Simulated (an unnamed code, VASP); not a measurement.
Sr in VASP and in the unnamed code

The input INCAR:

```
SYSTEM = Sr
PREC = Accurate
ENCUT = 520
EDIFF = 1E-6
ISMEAR = -1
SIGMA = 0.08
LREAL = .FALSE.
LASPH = .TRUE.
NELM = 100
ALGO = Normal
ISIF = 2
LWAVE = .FALSE.
LCHARG = .TRUE.
GGA = RE
LELF = .TRUE.
LVHAR = .TRUE.
NBANDS = 11
```

KPOINTS

```
regular mesh
0
G
  10 10 10
  0 0 0
```

Contents of POSCAR:

```
Sr
1.0
    0.0000000000      3.0119265000      3.0423500000
    3.0119265000      0.0000000000      3.0423500000
    3.0119265000      3.0119265000      0.0000000000
Sr
1
Direct
    0.0000000000      0.0000000000      0.0000000000
```

Input for the unnamed code:

```yaml
crystal:
  lattice:
    - [0.0, 3.0119265, 3.04235]
    - [3.0119265, 0.0, 3.04235]
    - [3.0119265, 3.0119265, 0.0]
  atoms:
    - { symbol: Sr, position: [0.0, 0.0, 0.0] }
kpoints:
  mp_grid: { grid: [10, 10, 10] }
scf:
  occupations: { method: fermi_dirac, width: 0.08 }
  mixing: { algorithm: broyden, beta: 0.1 }
hamiltonian:
  xc: revpbe
  pseudopotentials: { kind: all_electron, lapw: { basis_error: 0.0005 } }
output:
  forces: true
  stress: true
  eigenvalues: true
```

Alike in both runs: task single point; functional revPBE; k mesh 10 × 10 × 10; occupations fermi-dirac, width 0.08 eV; no spin polarisation.

|  | VASP | unnamed code |
| --- | --- | --- |
| version | VASP 6.6.1 | unnamed code |
| potentials or method | VASP PAW PBE potentials, release 64 (Sr_sv), cutoff 520 eV | all-electron LAPW, scalar-relativistic |

|  | VASP | unnamed code | unnamed code less VASP |
| --- | --- | --- | --- |
| gap on the k mesh at the Fermi level (eV) | none | none | - |
| pressure (GPa) | 0.5 | 0.5 | -0.01 |

VASP's potentials were made for PBE, not for revPBE. A gap of «none» marks a metal or a gap that the smearing closes. The unnamed code ran all-electron here, and VASP with PAW potentials.

Run times:

- unnamed code: 8.1 s of wall time on 1 thread of an Arm Neoverse V1, started by `dft run input.yaml --threads 1 --pin off --max-ram 2048MiB --backend cpu --events-out ev --progress --plain --runs-dir out`.

Each run was timed once on a shared host, so it is rough. A time includes anything else that the run computed. The unnamed code was a development build.
